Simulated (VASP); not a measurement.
# Al15N15O (a cell with a defect) in VASP: further runs, part 2 of 4

VASP 6.6.1. The steps go on from the part before.

### Step 3. Electric field gradients, PBE, collinear spin

INCAR reads:

```
PREC = Accurate
ENCUT = 520
EDIFF = 1E-8
ISMEAR = -1
SIGMA = 0.01
LREAL = Auto
LASPH = True
NELM = 200
ALGO = Normal
ISIF = 2
LWAVE = False
LCHARG = False
ISPIN = 2
MAGMOM = 0 0 0 0 0 0 0 0 0 0 0 0 0 0 0 0.02 0.02 0.05 0.53 0.39 0.01 0.05 0 0.4 0.01 0.05 0 0.01 0.01 0 0
LORBIT = 11
NUPDOWN = 2.0
GGA = PE
LEFG = True
NBANDS = 88
GGA_COMPAT = False
ISYM = -1
KPAR = 1
```

KPOINTS reads:

```
explicit points
4
Reciprocal
  0.25000000   0.25000000   0.25000000 2
  0.25000000   0.25000000   0.75000000 2
  0.25000000   0.75000000   0.25000000 2
  0.25000000   0.75000000   0.75000000 2
```

POSCAR reads:

```
Al15N15O
1.0
    6.2595139128      0.0000000578      0.0000000000
   -3.1297570064      5.4208980350      0.0000000000
    0.0000000000      0.0000000000     10.0348065929
Al O N
15 1 15
Direct
    0.3339123700      0.1683017992      0.2517760653
    0.3369962538      0.1662624986      0.7511146094
    0.1673217816      0.3356418600      1.0004185717
    0.3394946178      0.6696261838      0.2519266011
    0.1714818985      0.8354260642      0.4981343105
    0.3385648802      0.6758112994      0.7479443661
    0.1674906658      0.8345954502      1.0013803471
    0.8319788204      0.1623902144      0.2511249514
    0.6666813708      0.3312279909      0.4981366178
    0.8279957909      0.1650329078      0.7479241854
    0.6678430969      0.3355040977      1.0012595450
    0.8356523230      0.6668119464      0.2488670967
    0.6723335846      0.8280449909      0.5026429269
    0.8362514119      0.6673505938      0.7499191325
    0.6692843441      0.8336600718      0.9985635010
    0.3421019446      0.1605606455      0.4355078901
    0.1686986652      0.3329767867      0.1919601989
    0.3333924846      0.1690216697      0.9410079279
    0.1691380471      0.3353294953      0.7131641186
    0.3604773826      0.7074748495      0.4355281947
    0.1705840247      0.8346176298      0.1902835411
    0.3338025572      0.6706717197      0.9394790527
    0.1701864441      0.8372068129      0.6875606974
    0.7918554301      0.1394290852      0.4347417525
    0.6675407678      0.3320620667      0.1900639470
    0.8320667517      0.1694248910      0.9393481059
    0.6663166284      0.3331140323      0.6874519781
    0.8374463185      0.6648825370      0.4391098872
    0.6712807706      0.8302606451      0.1859020779
    0.8350366416      0.6680176350      0.9388764086
    0.6713684571      0.8323485204      0.6923063384
```

Potentials or basis: VASP PAW PBE potentials, release 64 (Al, O, N).

Run with:

```bash
> cat potpaw_PBE.64/Al/POTCAR potpaw_PBE.64/O/POTCAR potpaw_PBE.64/N/POTCAR > POTCAR
> mpirun -np 4 vasp_std > vasp.out
```

OUTCAR:

```text
PREC = Accurate
   ENCUT = 520
   EDIFF = 1E-8
   ISMEAR = -1
   LREAL = Auto
   LASPH = True
   NELM = 200
   ISIF = 2
   ISPIN = 2
   LORBIT = 11
   NUPDOWN = 2.0
   GGA = PE
   ISYM = -1

 ion  position               nearest neighbor table
   1  0.334  0.168  0.252-  16 1.85  17 1.89  21 1.91  25 1.91   9 3.06   5 3.06   7 3.10  11 3.10
                             3 3.10   4 3.12   8 3.12  12 3.13  12 3.13   8 3.14   4 3.14
   2  0.337  0.166  0.751-  19 1.87  23 1.89  27 1.90  18 1.91   6 3.08  10 3.08  11 3.09   7 3.09
                             3 3.10   9 3.10   5 3.11  14 3.13  14 3.13  10 3.18   6 3.18
   3  0.167  0.336  0.000-  18 1.90  22 1.92  26 1.92  17 1.92   8 3.10   2 3.10   1 3.10   4 3.11
                             7 3.12  11 3.13  15 3.13  15 3.13  10 3.13  11 3.13   6 3.13   7 3.14
   4  0.339  0.670  0.252-  20 1.85  21 1.91  29 1.92  17 1.92   5 3.06   8 3.08  13 3.10   3 3.11
                             7 3.11  15 3.11  12 3.11   1 3.12   1 3.14  12 3.15   8 3.18
   5  0.171  0.835  0.498-  20 1.84  16 1.87  23 1.90  28 1.91   1 3.06   4 3.06   6 3.07  12 3.09
                             9 3.10  13 3.10   2 3.11  14 3.11   9 3.16  13 3.16
   6  0.339  0.676  0.748-  19 1.88  23 1.89  31 1.89  22 1.92  13 3.06  10 3.06   5 3.07   2 3.08
                            15 3.09   7 3.11  14 3.12   3 3.13  14 3.14   2 3.18  10 3.20
   7  0.167  0.835  0.001-  22 1.89  21 1.90  30 1.91  18 1.91  12 3.07   2 3.09   1 3.10  14 3.10
                             4 3.11   6 3.11  15 3.12   3 3.12  11 3.13  11 3.13   3 3.14  15 3.14
   8  0.832  0.162  0.251-  24 1.86  25 1.91  29 1.92  17 1.92   9 3.07   4 3.08  15 3.10  11 3.10
                             3 3.10  13 3.11  12 3.11   1 3.12   1 3.14  12 3.15   4 3.18
   9  0.667  0.331  0.498-  24 1.84  16 1.87  27 1.90  28 1.90   1 3.06   8 3.07  10 3.07  13 3.09
[... 15 lines left out ...]
  18  0.333  0.169  0.941-   3 1.90   2 1.91  11 1.91   7 1.91
  19  0.169  0.335  0.713-   2 1.87   6 1.88  10 1.88
  20  0.360  0.707  0.436-  13 1.83   5 1.84   4 1.85
  21  0.171  0.835  0.190-   7 1.90  12 1.91   1 1.91   4 1.91
  22  0.334  0.671  0.939-   7 1.89  15 1.91   3 1.92   6 1.92
  23  0.170  0.837  0.688-   6 1.89   2 1.89   5 1.90  14 1.92
  24  0.792  0.139  0.435-  13 1.83   9 1.84   8 1.86
  25  0.668  0.332  0.190-  11 1.89  12 1.91   1 1.91   8 1.91
  26  0.832  0.169  0.939-  11 1.90  15 1.91   3 1.92  10 1.92
  27  0.666  0.333  0.687-  10 1.89   2 1.90   9 1.90  14 1.92
  28  0.837  0.665  0.439-  13 1.89   9 1.90   5 1.91  12 1.91
  29  0.671  0.830  0.186-  15 1.88  12 1.89   8 1.92   4 1.92
  30  0.835  0.668  0.939-  15 1.89  14 1.90  11 1.91   7 1.91
  31  0.671  0.832  0.692-  14 1.88  10 1.89   6 1.89  13 1.90

IMPORTANT INFORMATION: All symmetrisations will be switched off!
NOSYMM: (Re-)initialisation of all symmetry stuff for point group C_1.

----------------------------------------------------------------------------------------

                                     Primitive cell

  volume of cell :     340.5029

  direct lattice vectors                    reciprocal lattice vectors
     6.259513913  0.000000058  0.000000000     0.159756813  0.092235641  0.000000000
    -3.129757006  5.420898035  0.000000000    -0.000000002  0.184471279  0.000000000
     0.000000000  0.000000000 10.034806593     0.000000000  0.000000000  0.099653141

  length of vectors
     6.259513913  6.259513913 10.034806593     0.184471279  0.184471279  0.099653141

  position of ions in fractional coordinates (direct lattice)
     0.333912370  0.168301799  0.251776065
     0.336996254  0.166262499  0.751114609
     0.167321782  0.335641860  0.000418572
     0.339494618  0.669626184  0.251926601
     0.171481898  0.835426064  0.498134310
     0.338564880  0.675811299  0.747944366
[... 23 lines left out ...]
     0.835036642  0.668017635  0.938876409
[... 759 lines left out ...]
  Total        3.0427981      0.1408974      2.1507073     -2.5670282      0.0289528      0.1537844
  in kB       14.3173571      0.6629682     10.1197792    -12.0787047      0.1362322      0.7236058
  external PRESSURE =       8.3667015 kB  Pullay stress =       0.0000000 kB

 VOLUME and BASIS-vectors are now :
 -----------------------------------------------------------------------------
  energy-cutoff  :      520.00
  volume of cell :      340.50
      direct lattice vectors                 reciprocal lattice vectors
     6.259513913  0.000000058  0.000000000     0.159756813  0.092235641  0.000000000
    -3.129757006  5.420898035  0.000000000    -0.000000002  0.184471279  0.000000000
     0.000000000  0.000000000 10.034806593     0.000000000  0.000000000  0.099653141

 POSITION                                       TOTAL-FORCE (eV/Angst)
 -----------------------------------------------------------------------------------
      1.56339      0.91235      2.52652         0.099160     -0.052205     -0.115359
      1.58907      0.90129      7.53729         0.079266     -0.034337     -0.109044
     -0.00312      1.81948      0.00420        -0.145835      0.066483     -0.141667
      0.02930      3.62998      2.52803         0.077032     -0.154706     -0.290418
     -1.54129      4.52876      4.99868        -0.226647      0.171078      0.012516
      0.00413      3.66350      7.50548         0.111644     -0.193247     -0.002637
[... 23 lines left out ...]
      3.13619      3.62126      9.42144         0.199463     -0.116590      0.098743
      1.59739      4.51208      6.94716        -0.178274      0.089396     -0.108630
 -----------------------------------------------------------------------------------
    total drift:                               -0.001009     -0.001368      0.008709

  FREE ENERGIE OF THE ION-ELECTRON SYSTEM (eV)
  ---------------------------------------------------
  free  energy   TOTEN  =      -226.9397892982 eV

  energy  without entropy=     -226.9397892931  energy(sigma->0) =     -226.93978930

 Electric field gradients (V/A^2)
---------------------------------------------------------------------
 ion       V_xx      V_yy      V_zz      V_xy      V_xz      V_yz
---------------------------------------------------------------------
   1      -8.613    -5.546    14.158     2.725    -4.214     2.409
   2      -4.947    -1.944     6.891     3.085     4.318    -2.497
   3      -2.402    -1.517     3.919     1.032     0.352    -0.021
   4       4.343     4.047    -8.390    -0.211    -0.030    -5.925
   5     -18.037    18.697    -0.659    -0.812     9.223    -7.203
   6      -5.172    -6.581    11.753    -0.019    -0.708     6.056
[... 23 lines left out ...]
  30       0.371     0.483    -0.854     0.155     0.516    -0.280
  31       2.640     0.403    -3.043    -1.789    -3.595     2.216
---------------------------------------------------------------------

 Electric field gradients after diagonalization (V/A^2)
 (convention: |V_zz| > |V_xx| > |V_yy|)
----------------------------------------------------------------------
 ion       V_xx      V_yy      V_zz     asymmetry (V_yy - V_xx)/ V_zz
----------------------------------------------------------------------
   1     -11.137    -3.952    15.090       0.476
   2      -8.492    -0.018     8.509       0.996
   3      -3.095    -0.843     3.938       0.572
   4       6.434     4.327   -10.761       0.196
   5      21.452     0.682   -22.133       0.938
   6      -8.411    -5.186    13.597       0.237
[... 23 lines left out ...]
  30       0.602     0.503    -1.105       0.090
  31      -5.091    -0.583     5.674       0.795
----------------------------------------------------------------------

           NMR quadrupolar parameters

 Cq : quadrupolar parameter    Cq=e*Q*V_zz/h
 eta: asymmetry parameters     (V_yy - V_xx)/ V_zz
 Q  : nuclear electric quadrupole moment in mb (millibarn)
----------------------------------------------------------------------
 ion       Cq(MHz)       eta       Q (mb)
----------------------------------------------------------------------
   1       0.036       0.476       1.000
   2       0.021       0.996       1.000
   3       0.010       0.572       1.000
   4      -0.026       0.196       1.000
   5      -0.054       0.938       1.000
   6       0.033       0.237       1.000
[... 23 lines left out ...]
  30      -0.003       0.090       1.000
  31       0.014       0.795       1.000
----------------------------------------------------------------------

 total charge

# of ion       s       p       d       tot
------------------------------------------
    1        0.361   0.420   0.000   0.781
    2        0.370   0.443   0.000   0.813
    3        0.363   0.423   0.000   0.786
    4        0.367   0.433   0.000   0.800
    5        0.364   0.427   0.000   0.790
    6        0.368   0.438   0.000   0.807
[... 23 lines left out ...]
   30        1.223   2.629   0.000   3.852
   31        1.223   2.641   0.000   3.864
--------------------------------------------------
tot         25.488  49.100   0.000  74.588

 magnetization (x)

# of ion       s       p       d       tot
------------------------------------------
    1       -0.000   0.000   0.000  -0.000
    2       -0.002  -0.003   0.000  -0.005
    3        0.001  -0.000   0.000   0.001
    4       -0.001  -0.001   0.000  -0.002
    5       -0.001  -0.001   0.000  -0.002
    6       -0.002  -0.003   0.000  -0.006
[... 23 lines left out ...]
   30       -0.000   0.001   0.000   0.001
   31       -0.000   0.002   0.000   0.001
--------------------------------------------------
tot          0.029   1.302   0.000   1.331
```

Wall time 2.7 min (4 MPI ranks of Intel Xeon 6975P-C (Granite Rapids), shared host); peak memory 0.28 GiB.

What came out:

```yaml
Free_energy: -226.9398 eV
Pressure: 0.8 GPa
Largest_force: 0.364 eV/Å
Net_moment: 2.00 μB per cell
Site_moments: Al -0.00, -0.01, +0.00 (each value once); O +0.02; N +0.02, +0.04, +0.46, +0.34, +0.01, +0.00, +0.35 (each value once) μB
Largest_electric_field_gradient_by_atom: Al +15.1, +8.5, +3.9, -10.8, -22.1, +13.6, +2.1, -10.4, -21.6, +13.3, +5.5, -14.8, -3.6, +3.6 (each value once); O -55.8; N +1.9, +3.6, +89.7, +53.7, +4.0, -2.4, +56.3, +4.1, -2.2, +6.3, -4.7, -1.1, +5.7 (each value once) V/Å²
Valence_electrons_inside_the_program's_atomic_spheres: Al 0.78, 0.81, 0.79, 0.80, 0.83 (each value once); O 5.12; N 3.83, 3.84, 3.74, 3.78, 3.85, 3.86 (each value once)
```

Forces in eV/Å, atoms in the order of the input:
```
Al   0.099 -0.052 -0.115
Al   0.079 -0.034 -0.109
Al  -0.146  0.066 -0.142
Al   0.077 -0.155 -0.290
Al  -0.227  0.171  0.013
Al   0.112 -0.193 -0.003
Al  -0.080  0.077 -0.131
Al   0.164  0.001 -0.239
Al  -0.197  0.064 -0.008
Al   0.230  0.013 -0.017
Al  -0.090  0.027 -0.137
Al   0.137 -0.083 -0.124
Al   0.163 -0.053  0.190
Al   0.132 -0.095 -0.089
Al  -0.165  0.096 -0.145
O    0.302 -0.204  0.001
N   -0.205  0.135  0.126
N    0.199 -0.103  0.112
N   -0.249  0.097  0.138
N   -0.070 -0.193  0.012
N   -0.194  0.084  0.151
N    0.163 -0.088  0.110
N   -0.149  0.102  0.064
N    0.114  0.215  0.039
N   -0.166  0.114  0.154
N    0.180 -0.113  0.137
N   -0.174  0.083  0.081
N    0.114 -0.066  0.105
N   -0.176  0.113  0.123
N    0.199 -0.117  0.099
N   -0.178  0.089 -0.109
```

Electric field gradients, principal values (V/Å²):
| atom | least | middle | greatest (by size) |
| --- | --- | --- | --- |
| 1 Al | -3.952 | -11.137 | 15.090 |
| 2 Al | -0.018 | -8.492 | 8.509 |
| 3 Al | -0.843 | -3.095 | 3.938 |
| 4 Al | 4.327 | 6.434 | -10.761 |
| 5 Al | 0.682 | 21.452 | -22.133 |
| 6 Al | -5.186 | -8.411 | 13.597 |
| 7 Al | -0.304 | -1.806 | 2.110 |
| 8 Al | 3.904 | 6.450 | -10.353 |
| 9 Al | 0.324 | 21.303 | -21.627 |
| 10 Al | -5.292 | -8.057 | 13.350 |
| 11 Al | -0.233 | -1.825 | 2.057 |
| 12 Al | -0.955 | -4.554 | 5.510 |
| 13 Al | 4.489 | 10.271 | -14.761 |
| 14 Al | 1.425 | 2.180 | -3.605 |
| 15 Al | -1.083 | -2.541 | 3.624 |
| 16 O | 26.294 | 29.507 | -55.801 |
| 17 N | -0.516 | -1.340 | 1.856 |
| 18 N | -0.491 | -3.088 | 3.579 |
| 19 N | -43.924 | -45.816 | 89.740 |
| 20 N | -25.383 | -28.332 | 53.714 |
| 21 N | -1.473 | -2.500 | 3.973 |
| 22 N | -0.698 | -3.305 | 4.003 |
| 23 N | 0.638 | 1.715 | -2.353 |
| 24 N | -26.759 | -29.567 | 56.327 |
| 25 N | -1.377 | -2.724 | 4.101 |
| 26 N | -0.740 | -3.225 | 3.965 |
| 27 N | 0.420 | 1.778 | -2.199 |
| 28 N | -1.875 | -4.418 | 6.293 |
| 29 N | 1.531 | 3.173 | -4.704 |
| 30 N | 0.503 | 0.602 | -1.105 |
| 31 N | -0.583 | -5.091 | 5.674 |

Caveat: without QUAD_EFG the Cq values of the log hold for a quadrupole moment of 1 mb, not for the nuclei; the total moment is fixed, so each spin has its own Fermi level and the state may be an excited one.

[end of part 2 of 4]
